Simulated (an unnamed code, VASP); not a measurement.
Y in VASP and in the unnamed code

POSCAR

```
Y
1.0
    0.0000000000      2.4440170692      2.4440170692
    2.4440170692      0.0000000000      2.4440170692
    2.4440170692      2.4440170692      0.0000000000
Y
1
Direct
    0.0000000000      0.0000000000      0.0000000000
```

INCAR.step1

```
ALGO = Normal
EDIFF = 1E-4
ENCUT = 520
GGA = PE
ISMEAR = -1
ISPIN = 2
LASPH = T
LCHARG = F
LMAXMIX = 4
LREAL = F
LWAVE = T
MAGMOM = 1
NBANDS = 16
NELM = 150
PREC = Accurate
SIGMA = 0.05
```

The input INCAR.step2:

```
ALGO = Normal
EDIFF = 1E-6
ENCUT = 520
ISIF = 2
ISMEAR = -1
ISPIN = 2
ISTART = 1
LASPH = T
LCHARG = F
LMAXMIX = 4
LMIXTAU = T
LORBIT = 11
LREAL = F
LWAVE = F
MAGMOM = 1
METAGGA = R2SCAN
NBANDS = 16
NELM = 150
PREC = Accurate
SIGMA = 0.05
```

KPOINTS

```
k-points
0
Gamma
  17 17 17
```

Input for the unnamed code:

```yaml
crystal:
  lattice:
    - [0.0, 2.4440170692, 2.4440170692]
    - [2.4440170692, 0.0, 2.4440170692]
    - [2.4440170692, 2.4440170692, 0.0]
  atoms:
    - { symbol: "Y", position: [0.0, 0.0, 0.0], spin: 1.0 }
hamiltonian:
  xc: r2scan
  pseudopotentials:
    kind: paw
    paw:
      "Y": "pseudopotentials/Y.paw"
basis:
  ecutwfc: 500
  fft_grid_basis: typed
kpoints:
  mp_grid: { grid: [17, 17, 17], shift: [0, 0, 0] }
magnetization:
  spin_polarized: true
scf:
  occupations: { method: fermi_dirac, width: 0.05 }
output:
  stress: true
```

Alike in both runs: task single point; functional r2SCAN; k mesh 17 × 17 × 17; occupations fermi-dirac, width 0.05 eV; collinear spin.

|  | VASP | unnamed code |
| --- | --- | --- |
| version | VASP 6.6.1 | unnamed code |
| potentials or method | VASP PAW PBE potentials, release 64 (Y_sv) | plane waves (500 eV) with PAW, scalar-relativistic |
| plane-wave cutoff (eV) | 520 | 500 |
| valence electrons in the cell | 11 | 11 |

VASP gave:

* pressure (GPa): 6.0
* net moment per atom (μB): 0.00

**Question.** What did the unnamed code give for the same quantities?

**Answer.** Pressure (GPa): 5.8; net moment per atom (μB): 0.00.

VASP's potentials were made for PBE, not for r2SCAN. The unnamed code's warnings: seeded moment not kept, stability check not made.
